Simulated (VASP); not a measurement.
ZnO, 4 atoms in the cell. It takes space group P6_3/mmc (No. 194, hexagonal). The conventional cell has a = 2.977 Å, b = 2.977 Å, c = 5.126 Å, α = 90.00°, β = 90.00°, γ = 120.00°. Zn (site symmetry -3m) has 6 O at 2.14 Å and 2 Zn at 2.56 Å within 2.8 Å. Within 2.8 Å of O (site symmetry -6m2) lie 6 Zn at 2.14 Å. 

| Property | Result |
| --- | --- |
| Program | VASP 6.6.1 |
| Task | dielectric tensor |
| Functional | PBE |
| Potentials or basis | VASP PAW PBE potentials, release 64 (Zn, O) |
| Cutoff | 520 eV |
| k mesh | 9 × 9 × 4 |
| Occupations | gaussian, width 0.01 eV |
| Spin | no spin polarisation |
| Dipole correction | no |
| Further INCAR settings | ALGO = Normal; EDIFF = 1e-08 |

Potentials or basis: VASP PAW PBE potentials, release 64 (Zn, O).

Launch:

```bash
$ cat potpaw_PBE.64/Zn/POTCAR potpaw_PBE.64/O/POTCAR > POTCAR
$ mpirun -np 1 vasp_std > vasp.out
```

Hardware: 1 thread of Intel(R) Xeon(R) 6975P-C (Granite Rapids) (shared host).

Task: Estimate the wall time of this run.

Result: It took 2.3 min on 1 thread of Intel(R) Xeon(R) 6975P-C (Granite Rapids), with other jobs on the host, peak memory 0.29 GiB. Counts: scf iterations 125, k points 36.
